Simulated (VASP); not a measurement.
Input of a VASP 6.6.1 run:

File INCAR:

```
SYSTEM = HfH3
  ALGO = Normal
  EDIFF = 1E-6
  ENCUT = 520
  GGA = PS
  ISIF = 2
  ISMEAR = -1
  LASPH = .True.
  LCHARG = .False.
  LREAL = .False.
  LWAVE = .False.
  NBANDS = 14
  NELM = 80
  PREC = Accurate
  SIGMA = 0.1
```

KPOINTS

```
k-points
0
Gamma
  8 8 8
  0 0 0
```

POSCAR

```
HfH3
1.0
    3.0845540000      0.0000000000      0.0000000000
    0.0000000000      3.0845540000      0.0000000000
    0.0000000000      0.0000000000      3.0845540000
Hf H
1 3
Direct
    0.0000000000      0.0000000000      0.0000000000
    0.0000000000      0.5000000000      0.5000000000
    0.5000000000      0.0000000000      0.5000000000
    0.5162097989      0.5000000000      0.0000000000
```

Potentials or basis: VASP PAW PBE potentials, release 64 (Hf_pv, H).

The run is started by

```bash
$ cat potpaw_PBE.64/Hf_pv/POTCAR potpaw_PBE.64/H/POTCAR > POTCAR
$ mpirun -np 1 vasp_std > vasp.out
```

Question: Predict the band gap on the k mesh.

Answer: Zero (an odd number of electrons rules out a gap without spin polarisation).

Question: Estimate the pressure.

Answer: -4.7 GPa.

Question: What does it give for the largest force?

Answer: 0.144 eV/Å.

Stress tensor (GPa, compression positive):
```
-4.63  0.00  0.00
 0.00 -4.67  0.00
 0.00  0.00 -4.77
```

Caveat: the cell stands under tension; the PAW data sets were made with another functional, which shifts forces and pressure a little; spin-orbit coupling is left out, which moves the levels of the heavy elements.

The PBEsol single point behind this (4 atoms in its input) took 46 s on one MPI rank of Intel Xeon 8259CL. The host was shared with other jobs.
